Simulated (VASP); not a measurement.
Input of a VASP 6.6.1 run:

File POSCAR:

```
BaTiO3
1.0
    2.8400536680     -1.6397057497     -2.3314328258
    0.0000000000      3.2794114995     -2.3314328258
    9.5827226147      5.5325874811      7.8572104649
Ba Ti O
3 3 9
Direct
    0.9961215393      0.9961215393      0.8172699072
    0.9969148384      0.9969148384      0.2242901689
    0.9965181888      0.9965181888      0.5207800381
    0.4836450759      0.4836450759      0.0800368025
    0.4832484264      0.4832484264      0.3765266717
    0.4828517769      0.4828517769      0.6730165408
    0.5101497814      0.0197436915      0.0721815417
    0.5097531319      0.0193470420      0.3686714108
    0.5093564824      0.0189503925      0.6651612799
    0.0197436915      0.5101497814      0.0721815417
    0.0193470420      0.5097531319      0.3686714108
    0.0189503925      0.5093564824      0.6651612799
    0.5099552621      0.5099552621      0.2175819791
    0.5095586126      0.5095586126      0.5140718482
    0.5091619631      0.5091619631      0.8105617173
```

INCAR.step1

```
SYSTEM = BaTiO3
PREC = Accurate
ENCUT = 520
ISMEAR = 0
SIGMA = 0.05
LREAL = Auto
LASPH = .True.
NELM = 80
NBANDS = 73
GGA = PE
ALGO = Normal
EDIFF = 1E-4
LWAVE = .True.
LCHARG = .False.
```

INCAR.step2

```
SYSTEM = BaTiO3
PREC = Accurate
ENCUT = 520
EDIFF = 1E-7
ISMEAR = 0
SIGMA = 0.05
LREAL = Auto
LASPH = .True.
NELM = 80
ALGO = Normal
ISIF = 2
LWAVE = .False.
LCHARG = .False.
METAGGA = R2SCAN
LMIXTAU = .True.
NBANDS = 73
ISTART = 1
```

The input KPOINTS:

```
Automatic mesh
0
Gamma
  6 6 2
  0 0 0
```

Potentials or basis: VASP PAW PBE potentials, release 64 (Ba_sv, Ti_sv, O).

Command:

```bash
$ cat potpaw_PBE.64/Ba_sv/POTCAR potpaw_PBE.64/Ti_sv/POTCAR potpaw_PBE.64/O/POTCAR > POTCAR
$ cp INCAR.step1 INCAR
$ mpirun -np 1 vasp_std > vasp.out
$ cp INCAR.step2 INCAR
$ mpirun -np 1 vasp_std > vasp.out
```

(1) Predict the band gap on the k mesh.

(2) Predict the pressure.

## Answers

(1) 1.78 eV (least direct gap 2.68 eV).

(2) -2.0 GPa.

Caveat: the cell differs from its parent crystal (the distance across one plane changed); the PAW data sets were made with another functional, which shifts forces and pressure a little; spin-orbit coupling is left out, which moves the levels of the heavy elements.

Run time: the r2SCAN single point behind this (15 atoms in its input) took 79 min on one MPI rank of AMD EPYC 7R13. The host was shared with other jobs.
